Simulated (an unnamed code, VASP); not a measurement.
**BaW in VASP and in the unnamed code**

```xyz
2
Lattice="2.9513 0.0000 0.0000 0.0000 2.9513 0.0000 0.0000 0.0000 5.7190" Properties=species:S:1:pos:R:3 pbc="T T T"
Ba    1.4756    1.4756    2.8595
W     0.0000    0.0000    0.0000
```

Alike in both runs: functional PBE; k mesh 16 × 16 × 12; occupations gaussian, width 0.1 eV; no spin polarisation.

The unnamed code relaxed the structure, and its values are those at the end. VASP's run is a single point on that final structure, the one shown.

|  | VASP | unnamed code |
| --- | --- | --- |
| version | VASP 6.6.1 | unnamed code |
| potentials or method | VASP PAW PBE potentials, release 64 (Ba_sv, W_sv) | scalar-relativistic, plane waves, PAW |
| plane-wave cutoff (eV) | 520 | 420 |
| valence electrons in the cell | 24 | 24 |

The unnamed code gave:

| Quantity | Value |
| --- | --- |
| gap on the k mesh at the Fermi level (eV) | none |
| pressure (GPa) | 0.0 |

Question: What did VASP give for the same quantities?

Answer: gap on the k mesh at the Fermi level (eV): none; pressure (GPa): 2.9.

A gap of «none» marks a metal or a gap that the smearing closes. The functional is the same, so the differences come from potentials, cutoffs and numerics.

Spin-orbit coupling is off throughout.

Time and hardware:

- unnamed code: 179 s of wall time on 1 thread of an Arm Neoverse V2, started by `dft run input.yaml --threads 1 --pin off --max-ram 2560MiB --backend cpu --events-out ev --progress --plain --runs-dir out`.

Each time is that of a single run on a host shared with other jobs, which can slow it. The unnamed code's time covers its whole relaxation, of 12 steps. The unnamed code was a development build.
